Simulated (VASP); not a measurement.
# CoSn (P-62m) in VASP: further runs, part 2 of 2

VASP 6.6.1.

## Step 5: Single point, PBEsol (atoms displaced along a vibrational mode)

File INCAR:

```
SYSTEM = CoSn
PREC = Accurate
ENCUT = 520
EDIFF = 1E-6
ISMEAR = 0
SIGMA = 0.15
LREAL = .False.
LASPH = .True.
NELM = 80
ALGO = Fast
ISIF = 2
LWAVE = .False.
LCHARG = .False.
GGA = PS
NBANDS = 44
```

File KPOINTS:

```
Automatic mesh
0
Gamma
  12 12 12
  0 0 0
```

File POSCAR:

```
CoSn
1.0
    5.2197158240      0.0000000000      0.0000000000
   -2.6098579120      4.5204065041      0.0000000000
    0.0000000000      0.0000000000      4.1684718855
Co Sn
3 3
Direct
    0.0000000000      0.5172423180      0.0000000000
    0.4827576820      0.4827576820      0.0000000000
    0.5172423180      0.0000000000      0.0000000000
    0.6666666667      0.3333333333      0.5000000000
    0.3333333333      0.6666666667      0.5000000000
    0.0000000000      0.0000000000      0.0000000000
```

Potentials or basis: VASP PAW PBE potentials, release 64 (Co, Sn_d).

On the command line:

```bash
> cat potpaw_PBE.64/Co/POTCAR potpaw_PBE.64/Sn_d/POTCAR > POTCAR
> mpirun -np 1 vasp_std > vasp.out
```

OUTCAR:

```text
SYSTEM = CoSn
   PREC = Accurate
   ENCUT = 520
   EDIFF = 1E-6
   ISMEAR = 0
   LREAL = .False.
   LASPH = .True.
   NELM = 80
   ISIF = 2
   GGA = PS

 ion  position               nearest neighbor table
   1  0.000  0.517  0.000-   6 2.52   5 2.57   5 2.57   4 2.57   4 2.57   3 2.61   3 2.61   2 2.61
                             2 2.61   6 2.70
   2  0.483  0.483  0.000-   6 2.52   5 2.57   5 2.57   4 2.57   4 2.57   3 2.61   3 2.61   1 2.61
                             1 2.61   6 2.70
   3  0.517  0.000  0.000-   6 2.52   4 2.57   4 2.57   5 2.57   5 2.57   1 2.61   2 2.61   2 2.61
                             1 2.61   6 2.70
   4  0.667  0.333  0.500-   3 2.57   3 2.57   1 2.57   1 2.57   2 2.57   2 2.57   5 3.01   5 3.01
                             5 3.01   6 3.66   6 3.66   6 3.66   6 3.66   6 3.66   6 3.66
   5  0.333  0.667  0.500-   1 2.57   1 2.57   3 2.57   3 2.57   2 2.57   2 2.57   4 3.01   4 3.01
                             4 3.01   6 3.66   6 3.66   6 3.66   6 3.66   6 3.66   6 3.66
   6  0.000  0.000  0.000-   1 2.52   2 2.52   3 2.52   1 2.70   2 2.70   3 2.70   5 3.66   4 3.66
                             5 3.66   4 3.66   5 3.66   4 3.66   4 3.66   5 3.66   4 3.66   5 3.66

  LATTYP: Found a hexagonal cell.
 ALAT       =     5.2197158240
 C/A-ratio  =     0.7986013082

  Lattice vectors:

 A1 = (   5.2197158240,   0.0000000000,   0.0000000000)
 A2 = (  -2.6098579120,   4.5204065041,   0.0000000000)
 A3 = (   0.0000000000,   0.0000000000,   4.1684718855)

Analysis of symmetry for initial positions (statically):
=====================================================================
 Subroutine PRICEL returns:
 Original cell was already a primitive cell.

 Routine SETGRP: Setting up the symmetry group for a
 hexagonal supercell.

 Subroutine GETGRP returns: Found 12 space group operations
 (whereof 12 operations were pure point group operations)
 out of a pool of 24 trial point group operations.

The static configuration has the point symmetry D_3h.

Analysis of symmetry for dynamics (positions and initial velocities):
=====================================================================
 Subroutine PRICEL returns:
 Original cell was already a primitive cell.

 Routine SETGRP: Setting up the symmetry group for a
 hexagonal supercell.

 Subroutine GETGRP returns: Found 12 space group operations
 (whereof 12 operations were pure point group operations)
 out of a pool of 24 trial point group operations.

The dynamic configuration has the point symmetry D_3h.

 Subroutine INISYM returns: Found 12 space group operations
 (whereof 12 operations are pure point group operations),
 and found     1 'primitive' translations

----------------------------------------------------------------------------------------

                                     Primitive cell

  volume of cell :      98.3561

  direct lattice vectors                    reciprocal lattice vectors
     5.219715824  0.000000000  0.000000000     0.191581311  0.110609521  0.000000000
    -2.609857912  4.520406504  0.000000000     0.000000000  0.221219043  0.000000000
     0.000000000  0.000000000  4.168471885     0.000000000  0.000000000  0.239896064

  length of vectors
     5.219715824  5.219715824  4.168471885     0.221219043  0.221219043  0.239896064

  position of ions in fractional coordinates (direct lattice)
[... 41 lines left out ...]

 Following reciprocal coordinates:
            Coordinates               Weight
  0.000000  0.000000  0.000000      1.000000
  0.083333  0.000000  0.000000      6.000000
  0.166667 -0.000000  0.000000      6.000000
  0.250000  0.000000  0.000000      6.000000
  0.333333  0.000000  0.000000      6.000000
  0.416667  0.000000  0.000000      6.000000
[... 16 lines left out ...]
  0.250000  0.000000  0.083333     12.000000
  0.333333  0.000000  0.083333     12.000000
 [... further k-points ...]
   k-points           NKPTS =    133   k-points in BZ     NKDIM =    133   number of bands    NBANDS=     44
   number of dos      NEDOS =    301   number of ions     NIONS =      6
   total plane-waves  NPLWV =  51200
   dimension x,y,z NGX =    40 NGY =   40 NGZ =   32
   dimension x,y,z NGXF=    80 NGYF=   80 NGZF=   64
   ions per type =               3   3
   NGX,Y,Z   is equivalent  to a cutoff of  12.74, 12.74, 12.76 a.u.
   NGXF,Y,Z  is equivalent  to a cutoff of  25.48, 25.48, 25.52 a.u.
 SYSTEM =  CoSn
   PREC   = accura    normal or accurate (medium, high low for compatibility)
   ISTART =      0    job   : 0-new  1-cont  2-samecut
   ICHARG =      2    charge: 1-file 2-atom 10-const
   ISPIN  =      1    spin polarized calculation?
   LNONCOLLINEAR =      F non collinear calculations
   LSORBIT =      F    spin-orbit coupling
   LASPH  =      T    aspherical Exc in radial PAW
   ENCUT  =  520.0 eV  38.22 Ry    6.18 a.u.   9.71  9.71  7.75*2*pi/ulx,y,z
   NELM   =     80;   NELMIN=  2; NELMDL= -5     # of ELM steps
   EDIFF  = 0.1E-05   stopping-criterion for ELM
   LREAL  =      F    real-space projection
   EDIFFG = 0.1E-04   stopping-criterion for IOM
   NSW    =      0    number of steps for IOM
   IBRION =     -1    ionic relax: 0-MD 1-quasi-New 2-CG
   NFREE  =      0    steps in history (QN), initial steepest desc. (CG)
   ISIF   =      2    stress and relaxation
   ISYM   =      2    0-nonsym 1-usesym 2-fastsym
   POTIM  = 0.5000    time-step for ionic-motion
   TEBEG  =    0.0;   TEEND  =   0.0 temperature during run
   PSTRESS=    0.0 pullay stress
   NELECT =      69.0000    total number of electrons
   NUPDOWN=      -1.0000    fix difference up-down
   EMIN   =  10.00;   EMAX   =-10.00  energy-range for DOS
   EFERMI =   0.00;   METHOD = LEGACY
   ISMEAR =     0;   SIGMA  =   0.15  broadening in eV -4-tet -1-fermi 0-gaus
   EFERMI_NEDOS =   21; number of points for ismear=-14 and -15
   IALGO  =     68    algorithm
   IMIX   =      4    mixing-type and parameters
     AMIX     =   0.40;   BMIX     =  1.00
     AMIX_MAG =   1.60;   BMIX_MAG =  1.00
  volume/ion in A,a.u.               =      16.39       110.62
  Fermi-wavevector in a.u.,A,eV,Ry     =   1.454646  2.748883 28.789877  2.115996
  Thomas-Fermi vector in A             =   2.571773
   LORBIT       =      0    0 simple, 1 ext, 2 COOP (PROOUT), +10 PAW based schemes
   GGA     = PS    functional components
   LHFCALC =     F    Hartree Fock is set to
   AEXX    =    0.0000 exact exchange contribution
   IVDW    =     0    specifies the selected vdW correction
   LEPSILON=     F    determine dielectric tensor
   LRPA    =     F    only Hartree local field effects (RPA)
 non-spin polarized calculation
 RMM-DIIS sequential band-by-band and
 Gauss-broadening in eV      SIGMA  =   0.15
  energy-cutoff  :      520.00
  volume of cell :       98.36
 maximum number of plane-waves:      2674
 NGX is ok and might be reduce to    40
   NGX = 19   NGY = 19   NGZ = 15

 number of electron      68.9999994 magnetization

 Free energy of the ion-electron system (eV)
  ---------------------------------------------------
  ext. energy  EPLUGINS =         0.00000000
  ---------------------------------------------------
  free energy    TOTEN  =       -36.95589721 eV

  energy without entropy =      -36.91978384  energy(sigma->0) =      -36.93784052

 E-fermi :  10.1900     XC(G=0): -12.0952

 val. band max:       10.1806065544   @ k =   0.4167   0.1667   0.3333
 cond. band min:      10.1962735657   @ k =   0.2500   0.0000   0.0000
 fundamental gap:      0.0156670112
 Fermi energy:        10.1900404141

 k-point     1 :       0.0000    0.0000    0.0000
  band No.  band energies     occupation
      1     -11.1661      2.00000
      2     -11.0972      2.00000
      3     -11.0972      2.00000
      4     -11.0534      2.00000
      5     -11.0534      2.00000
      6     -11.0063      2.00000
[... 1117 lines left out ...]
     43      14.8774      0.00000
     44      16.3400      0.00000

 [... further k-points ...]
[... 5 lines left out ...]
  --------------------------------------------------------------------------------------
  -------------------------------------------------------------------------------------
  Total        0.3132826      0.3132826     -0.1661137      0.0000000      0.0000000      0.0000000
  in kB        5.1032357      5.1032357     -2.7059187      0.0000000      0.0000000      0.0000000
  external PRESSURE =       2.5001843 kB  Pullay stress =       0.0000000 kB

 VOLUME and BASIS-vectors are now :
 -----------------------------------------------------------------------------
  energy-cutoff  :      520.00
  volume of cell :       98.36
      direct lattice vectors                 reciprocal lattice vectors
     5.219715824  0.000000000  0.000000000     0.191581311  0.110609521  0.000000000
    -2.609857912  4.520406504  0.000000000     0.000000000  0.221219043  0.000000000
     0.000000000  0.000000000  4.168471885     0.000000000  0.000000000  0.239896064

 POSITION                                       TOTAL-FORCE (eV/Angst)
 -----------------------------------------------------------------------------------
     -1.34993      2.33815      0.00000         0.113590     -0.196744      0.000000
      1.25993      2.18226      0.00000         0.113590      0.196744     -0.000000
      2.69986      0.00000      0.00000        -0.227180     -0.000000     -0.000000
      2.60986      1.50680      2.08424         0.000000     -0.000000      0.000000
     -0.00000      3.01360      2.08424        -0.000000     -0.000000      0.000000
      0.00000      0.00000      0.00000         0.000000     -0.000000      0.000000
 -----------------------------------------------------------------------------------
    total drift:                                0.000002      0.000003     -0.000000

  FREE ENERGIE OF THE ION-ELECTRON SYSTEM (eV)
  ---------------------------------------------------
  free  energy   TOTEN  =       -36.9558972110 eV

  energy  without entropy=      -36.9197838372  energy(sigma->0) =      -36.93784052
```

OSZICAR:

```text
N       E                     dE             d eps       ncg     rms          rms(c)
DAV:   1     0.696856163591E+03    0.69686E+03   -0.31304E+04 11776   0.251E+03
DAV:   2     0.705099192481E+02   -0.62635E+03   -0.60660E+03 11704   0.608E+02
DAV:   3    -0.344408669381E+02   -0.10495E+03   -0.10174E+03 11908   0.226E+02
DAV:   4    -0.399299763544E+02   -0.54891E+01   -0.54439E+01 13292   0.580E+01
DAV:   5    -0.400980441844E+02   -0.16807E+00   -0.16800E+00 16004   0.927E+00    0.163E+01
RMM:   6    -0.421636254551E+02   -0.20656E+01   -0.35953E+01 12673   0.407E+01    0.172E+01
RMM:   7    -0.372828812261E+02    0.48807E+01   -0.10984E+01 12656   0.248E+01    0.471E+00
RMM:   8    -0.369537810855E+02    0.32910E+00   -0.88827E-01 13522   0.515E+00    0.894E-01
RMM:   9    -0.369544870328E+02   -0.70595E-03   -0.17219E-01 16569   0.229E+00    0.295E-01
RMM:  10    -0.369555318257E+02   -0.10448E-02   -0.33440E-02 18480   0.984E-01    0.181E-01
RMM:  11    -0.369557698632E+02   -0.23804E-03   -0.61183E-03 19314   0.467E-01    0.119E-01
RMM:  12    -0.369558583220E+02   -0.88459E-04   -0.15053E-03 20438   0.191E-01    0.331E-02
RMM:  13    -0.369558900616E+02   -0.31740E-04   -0.34095E-04 21124   0.845E-02    0.179E-02
RMM:  14    -0.369558945429E+02   -0.44813E-05   -0.64366E-05 18787   0.408E-02    0.869E-03
RMM:  15    -0.369558967680E+02   -0.22251E-05   -0.21978E-05 16487   0.219E-02    0.309E-03
RMM:  16    -0.369558972110E+02   -0.44299E-06   -0.59744E-06 10016   0.140E-02
   1 F= -.36955897E+02 E0= -.36937841E+02  d E =-.361134E-01
```

It took 11 min on 1 thread of Oxide Virtual Turin-like, shared host; peak memory 0.51 GiB.

Results:

```
Free energy            : -36.9559 eV
Pressure               : 0.3 GPa
Largest force          : 0.227 eV/Å
Band gap on the k mesh : zero (an odd number of electrons rules out a gap without spin polarisation)
```

Forces on the atoms (eV/Å):
```
Co   0.114 -0.197  0.000
Co   0.114  0.197  0.000
Co  -0.227  0.000  0.000
Sn   0.000  0.000  0.000
Sn   0.000  0.000  0.000
Sn   0.000  0.000  0.000
```

Caveat: the cell differs from its parent crystal (atoms displaced along a vibrational mode); the PAW data sets were made with another functional, which shifts forces and pressure a little; spin-orbit coupling is left out, which moves the levels of the heavy elements; the run has no spin polarisation. Spin polarisation is off, so any magnetic state and its effect on volume and gap are missing.

## Step 6: Overview

```tsv
cell	gap on the mesh (eV)	pressure (GPa)	largest force (eV/Å)
as given, atomic positions A	none	0.4	0.30
as given, atomic positions B	none	0.2	0.17
as given, atomic positions C	none	0.5	0.39
as given, atomic positions D	none	0.3	0.23
```

Alike in all rows: task single point; level PBEsol; potentials or basis VASP PAW PBE potentials, release 64 (Co, Sn_d); no spin polarisation; k mesh 12 × 12 × 12; cutoff (eV) 520; smearing gaussian 0.15 eV.

Caveats: the PAW data sets were made with another functional, which shifts forces and pressure a little; spin-orbit coupling is left out, which moves the levels of the heavy elements; the run has no spin polarisation.

Absolute energies hang on the potentials; compare differences alone.
